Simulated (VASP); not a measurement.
# CdTe in VASP: single point with PBE+D3(BJ)

Aim: the single point of CdTe with PBE+D3(BJ).

All numbers are computed with VASP 6.6.1; they aren't measurements. Logs are shortened: lines on timing, memory, paths and dates and some standing lists are left out, and cuts for length are marked.

## Step 1: The cell of the first run

The cell holds a slab with vacuum, 2 atoms: a = 4.870 Å, b = 4.870 Å, c = 28.000 Å, α = 90.00°, β = 90.00°, γ = 120.00°.

## Step 2: Single point, PBE+D3(BJ), non-collinear spin, zero start, spin-orbit coupling

INCAR reads:

```
  PREC = Accurate
  ENCUT = 400
  EDIFF = 1E-6
  ISMEAR = 0
  SIGMA = 0.02
  LREAL = False
  LASPH = True
  NELM = 200
  ALGO = Normal
  ISIF = 2
  LWAVE = False
  LCHARG = False
  MAGMOM = 0 0 0 0 0 0
  LORBIT = 11
  LSORBIT = True
  GGA_COMPAT = False
  LORBMOM = True
  LDIPOL = True
  IDIPOL = 3
  DIPOL = 0.5 0.5 0.500
  GGA = PE
  IVDW = 12
  NBANDS = 30
  NELMDL = -8
```

KPOINTS reads:

```
Automatic mesh
0
Gamma
  9 9 1
```

POSCAR reads:

```
CdTe
1.0
    4.8700000000      0.0000000000      0.0000000000
   -2.4350000000      4.2175437164      0.0000000000
    0.0000000000      0.0000000000     28.0000000000
Cd Te
1 1
Direct
    0.3333333333      0.6666666667      0.5000000000
    0.6666666667      0.3333333333      0.5000000000
```

Potentials or basis: VASP PAW PBE potentials, release 64 (Cd, Te).

Launch:

```sh
$ cat potpaw_PBE.64/Cd/POTCAR potpaw_PBE.64/Te/POTCAR > POTCAR
$ mpirun -np 1 vasp_ncl > vasp.out
```

OUTCAR:

```text
PREC = Accurate
   ENCUT = 400
   EDIFF = 1E-6
   ISMEAR = 0
   LREAL = False
   LASPH = True
   NELM = 200
   ISIF = 2
   LORBIT = 11
   LSORBIT = True
   GGA = PE
   IVDW = 12
   NELMDL = -8
 IVDW          = 12

 ion  position               nearest neighbor table
   1  0.333  0.667  0.500-   2 2.81   2 2.81   2 2.81
   2  0.667  0.333  0.500-   1 2.81   1 2.81   1 2.81

  LATTYP: Found a hexagonal cell.
 ALAT       =     4.8700000000
 C/A-ratio  =     5.7494866530

  Lattice vectors:

 A1 = (   4.8700000000,   0.0000000000,   0.0000000000)
 A2 = (  -2.4350000000,   4.2175437164,   0.0000000000)
 A3 = (   0.0000000000,   0.0000000000,  28.0000000000)

Analysis of symmetry for initial positions (statically):
=====================================================================
 Subroutine PRICEL returns:
 Original cell was already a primitive cell.

 Routine SETGRP: Setting up the symmetry group for a
 hexagonal supercell.

 Subroutine GETGRP returns: Found 12 space group operations
 (whereof 12 operations were pure point group operations)
 out of a pool of 24 trial point group operations.

The static configuration has the point symmetry D_3h.

Analysis of symmetry for dynamics (positions and initial velocities):
=====================================================================
 Subroutine PRICEL returns:
 Original cell was already a primitive cell.

 Routine SETGRP: Setting up the symmetry group for a
 hexagonal supercell.

 Subroutine GETGRP returns: Found 12 space group operations
 (whereof 12 operations were pure point group operations)
 out of a pool of 24 trial point group operations.

The dynamic configuration has the point symmetry D_3h.

Analysis of structural, dynamic, and magnetic symmetry:
=====================================================================
 Subroutine PRICEL returns:
 Original cell was already a primitive cell.

 Routine SETGRP: Setting up the symmetry group for a
 hexagonal supercell.

 Subroutine GETGRP returns: Found 12 space group operations
 (whereof 12 operations were pure point group operations)
 out of a pool of 24 trial point group operations.

The overall configuration has the point symmetry D_3h.

 Subroutine INISYM returns: Found 12 space group operations
 (whereof 12 operations are pure point group operations),
 and found     1 'primitive' translations

----------------------------------------------------------------------------------------

                                     Primitive cell

  volume of cell :     575.1043

  direct lattice vectors                    reciprocal lattice vectors
     4.870000000  0.000000000  0.000000000     0.205338809  0.118552417  0.000000000
    -2.435000000  4.217543716  0.000000000     0.000000000  0.237104833  0.000000000
     0.000000000  0.000000000 28.000000000     0.000000000  0.000000000  0.035714286

  length of vectors
     4.870000000  4.870000000 28.000000000     0.237104833  0.237104833  0.035714286

  position of ions in fractional coordinates (direct lattice)
     0.333333333  0.666666667  0.500000000
     0.666666667  0.333333333  0.500000000

  ion indices of the primitive-cell ions
   primitive index   ion index
                 1           1
                 2           2

----------------------------------------------------------------------------------------

 KPOINTS: Automatic mesh

Automatic generation of k-mesh.
 Grid dimensions read from file:
 generate k-points for:    9    9    1

 Generating k-lattice:

  Cartesian coordinates                     Fractional coordinates (reciprocal lattice)
     0.022815423  0.013172491  0.000000000     0.111111111  0.000000000  0.000000000
     0.000000000  0.026344981  0.000000000     0.000000000  0.111111111  0.000000000
[... 95 lines left out ...]
 dipolmoment           0.000000      0.000000      0.000000 electrons x Angstroem

 Free energy of the ion-electron system (eV)
  ---------------------------------------------------
  ext. energy  EPLUGINS =         0.00000000
  ---------------------------------------------------
  free energy    TOTEN  =        -4.40371692 eV

  energy without entropy =       -4.40371692  energy(sigma->0) =       -4.40371692

 E-fermi :  -4.5081     XC(G=0):  -1.4534

 val. band max:       -4.6127904022   @ k =   0.3333   0.3333   0.0000
 cond. band min:      -4.1334455236   @ k =   0.0000   0.0000   0.0000
 fundamental gap:      0.4793448787
 Fermi energy:        -4.5081090642

 k-point     1 :       0.0000    0.0000    0.0000
  band No.  band energies     occupation
      1     -14.8455      1.00000
      2     -14.8455      1.00000
      3     -13.0484      1.00000
      4     -13.0484      1.00000
      5     -12.7914      1.00000
      6     -12.7914      1.00000
[... 616 lines left out ...]
     29       2.4647      0.00000
     30       2.5273      0.00000

------------------------ aborting loop because EDIFF is reached ----------------------------------------

 vacuum level on the upper side and lower side of the slab       (xc-potential included)        -0.103        -0.103

 Edisp (eV)   -0.27300

 E8    (eV) :    -0.1300

  FORCE on cell =-STRESS in cart. coord.  units (eV):
  Direction    XX          YY          ZZ          XY          YZ          ZX
  --------------------------------------------------------------------------------------
  -------------------------------------------------------------------------------------
  Total      -1.64054    -1.64054    -0.13212     0.00000    -0.00000     0.00000
  in kB      -4.57036    -4.57036    -0.36807     0.00000    -0.00000     0.00000
  external pressure =       -3.17 kB  Pullay stress =        0.00 kB

 VOLUME and BASIS-vectors are now :
 -----------------------------------------------------------------------------
  energy-cutoff  :      400.00
  volume of cell :      575.10
      direct lattice vectors                 reciprocal lattice vectors
     4.870000000  0.000000000  0.000000000     0.205338809  0.118552417  0.000000000
    -2.435000000  4.217543716  0.000000000     0.000000000  0.237104833  0.000000000
     0.000000000  0.000000000 28.000000000     0.000000000  0.000000000  0.035714286

 POSITION                                       TOTAL-FORCE (eV/Angst)
 -----------------------------------------------------------------------------------
     -0.00000      2.81170     14.00000        -0.000000     -0.000000      0.000000
      2.43500      1.40585     14.00000         0.000000      0.000000      0.000000
 -----------------------------------------------------------------------------------
    total drift:                               -0.000000      0.000000      0.000000

  FREE ENERGIE OF THE ION-ELECTRON SYSTEM (eV)
  ---------------------------------------------------
  free  energy   TOTEN  =        -4.6767184044 eV

  energy  without entropy=       -4.6767184044  energy(sigma->0) =       -4.67671840

 vacuum level on the upper side and lower side of the slab         0.788         0.788

 orbital moment (x)

 # of ion     p       d       tot
 ----------------------------------------
  1        -0.000   0.000   0.000
  2         0.000   0.000   0.000
 ----------------------------------------
            0.000   0.000   0.000

 orbital moment (y)

 # of ion     p       d       tot
 ----------------------------------------
  1        -0.000  -0.000  -0.000
  2         0.000   0.000   0.000
 ----------------------------------------
            0.000  -0.000   0.000

 orbital moment (z)

 # of ion     p       d       tot
 ----------------------------------------
  1         0.000  -0.000  -0.000
  2         0.000   0.000   0.000
 ----------------------------------------
            0.000  -0.000  -0.000

 Spin-Orbit-Coupling matrix elements

 Ion:    1  E_soc:     -0.0584532
 l=   1
     0.0000000    -0.0028332    -0.0032528
    -0.0028332     0.0000000    -0.0028332
    -0.0032528    -0.0028332     0.0000000
 l=   2
     0.0000000    -0.0013852     0.0000000    -0.0013852    -0.0054010
    -0.0013852     0.0000000    -0.0040008    -0.0013643    -0.0013852
     0.0000000    -0.0040008     0.0000000    -0.0040008     0.0000000
    -0.0013852    -0.0013643    -0.0040008     0.0000000    -0.0013852
    -0.0054010    -0.0013852     0.0000000    -0.0013852     0.0000000
 l=   3
     0.0000000     0.0000000     0.0000000     0.0000000     0.0000000     0.0000000     0.0000000
     0.0000000     0.0000000     0.0000000     0.0000000     0.0000000     0.0000000     0.0000000
     0.0000000     0.0000000     0.0000000     0.0000000     0.0000000     0.0000000     0.0000000
     0.0000000     0.0000000     0.0000000     0.0000000     0.0000000     0.0000000     0.0000000
     0.0000000     0.0000000     0.0000000     0.0000000     0.0000000     0.0000000     0.0000000
     0.0000000     0.0000000     0.0000000     0.0000000     0.0000000     0.0000000     0.0000000
     0.0000000     0.0000000     0.0000000     0.0000000     0.0000000     0.0000000     0.0000000

 Ion:    2  E_soc:     -0.2109268
 l=   1
     0.0000000    -0.0362108    -0.0328827
    -0.0362108     0.0000000    -0.0362108
    -0.0328827    -0.0362108     0.0000000
 l=   2
     0.0000000    -0.0000096     0.0000000    -0.0000096    -0.0000852
    -0.0000096     0.0000000    -0.0000168    -0.0000019    -0.0000096
     0.0000000    -0.0000168     0.0000000    -0.0000168     0.0000000
    -0.0000096    -0.0000019    -0.0000168     0.0000000    -0.0000096
    -0.0000852    -0.0000096     0.0000000    -0.0000096     0.0000000
 l=   3
     0.0000000     0.0000000     0.0000000     0.0000000     0.0000000     0.0000000     0.0000000
     0.0000000     0.0000000     0.0000000     0.0000000     0.0000000     0.0000000     0.0000000
     0.0000000     0.0000000     0.0000000     0.0000000     0.0000000     0.0000000     0.0000000
     0.0000000     0.0000000     0.0000000     0.0000000     0.0000000     0.0000000     0.0000000
     0.0000000     0.0000000     0.0000000     0.0000000     0.0000000     0.0000000     0.0000000
     0.0000000     0.0000000     0.0000000     0.0000000     0.0000000     0.0000000     0.0000000
     0.0000000     0.0000000     0.0000000     0.0000000     0.0000000     0.0000000     0.0000000

 total charge

# of ion       s       p       d       tot
------------------------------------------
    1        0.486   0.239   9.528  10.253
    2        1.347   2.022   0.013   3.383
--------------------------------------------------
tot          1.833   2.261   9.542  13.636

 magnetization (x)

# of ion       s       p       d       tot
------------------------------------------
    1        0.000   0.000  -0.000   0.000
    2       -0.000  -0.000   0.000  -0.000
--------------------------------------------------
tot          0.000  -0.000   0.000  -0.000

 magnetization (y)

# of ion       s       p       d       tot
------------------------------------------
    1        0.000  -0.000   0.000  -0.000
    2        0.000  -0.000   0.000  -0.000
--------------------------------------------------
tot          0.000  -0.000   0.000  -0.000

 magnetization (z)

# of ion       s       p       d       tot
------------------------------------------
    1        0.000   0.000  -0.000  -0.000
    2        0.000  -0.000   0.000  -0.000
--------------------------------------------------
tot          0.000  -0.000  -0.000  -0.000
```

It took 27 min on 1 thread of Intel Xeon 8259CL, shared host; peak memory 1.3 GiB.

Results:

* Free energy: -4.6767 eV
* Net moment: 0.00 μB per cell
* Valence electrons inside the program's atomic spheres: Cd 10.25; Te 3.38
* Dispersion energy per atom: -0.137 eV

Moments on the atoms (μB; x, y, z):
```
Cd  0.00 0.00 0.00
Te  0.00 0.00 0.00
```
